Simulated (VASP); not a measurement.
A run of VASP 6.6.1:

INCAR

```
ALGO = Normal ; EDIFF = 1E-7
EFERMI = MIDGAP ; ENCUT = 640
GGA = RP ; GGA_COMPAT = F
ISMEAR = 0 ; LASPH = T
LCHARG = F ; LREAL = F
LWAVE = F ; NBANDS = 31
NELM = 120 ; PREC = Accurate
SIGMA = 0.03
```

Contents of KPOINTS:

```
Automatic mesh
0
Gamma
  9 9 9
  0 0 0
```

Contents of KPOINTS_OPT:

```
path GXMGRX,MR
32
line-mode
reciprocal
 0.0000000000  0.0000000000  0.0000000000  G
 0.0000000000  0.5000000000  0.0000000000  X

 0.0000000000  0.5000000000  0.0000000000  X
 0.5000000000  0.5000000000  0.0000000000  M

 0.5000000000  0.5000000000  0.0000000000  M
 0.0000000000  0.0000000000  0.0000000000  G

 0.0000000000  0.0000000000  0.0000000000  G
 0.5000000000  0.5000000000  0.5000000000  R

 0.5000000000  0.5000000000  0.5000000000  R
 0.0000000000  0.5000000000  0.0000000000  X

 0.5000000000  0.5000000000  0.0000000000  M
 0.5000000000  0.5000000000  0.5000000000  R
```

The input POSCAR:

```
KMgF3
1.0
    3.9859000000      0.0000000000      0.0000000000
    0.0000000000      3.9859000000      0.0000000000
    0.0000000000      0.0000000000      3.9859000000
K Mg F
1 1 3
Direct
    0.5000000000      0.5000000000      0.5000000000
    0.0000000000      0.0000000000      0.0000000000
    0.0000000000      0.0000000000      0.5000000000
    0.0000000000      0.5000000000      0.0000000000
    0.5000000000      0.0000000000      0.0000000000
```

Potentials or basis: VASP PAW PBE potentials, release 64 (K_sv, Mg, F).

Run with:

```bash
$ cat potpaw_PBE.64/K_sv/POTCAR potpaw_PBE.64/Mg/POTCAR potpaw_PBE.64/F/POTCAR > POTCAR
$ mpirun -np 1 vasp_std > vasp.out
```

Hardware: 1 thread of Intel(R) Xeon(R) Platinum 8488C (Sapphire Rapids) (shared host).

Task: How long does it take, and how much memory?

Result: It took 5.6 min on 1 thread of Intel(R) Xeon(R) Platinum 8488C (Sapphire Rapids) (shared host), peak memory 0.29 GiB. Counts: k points 35.
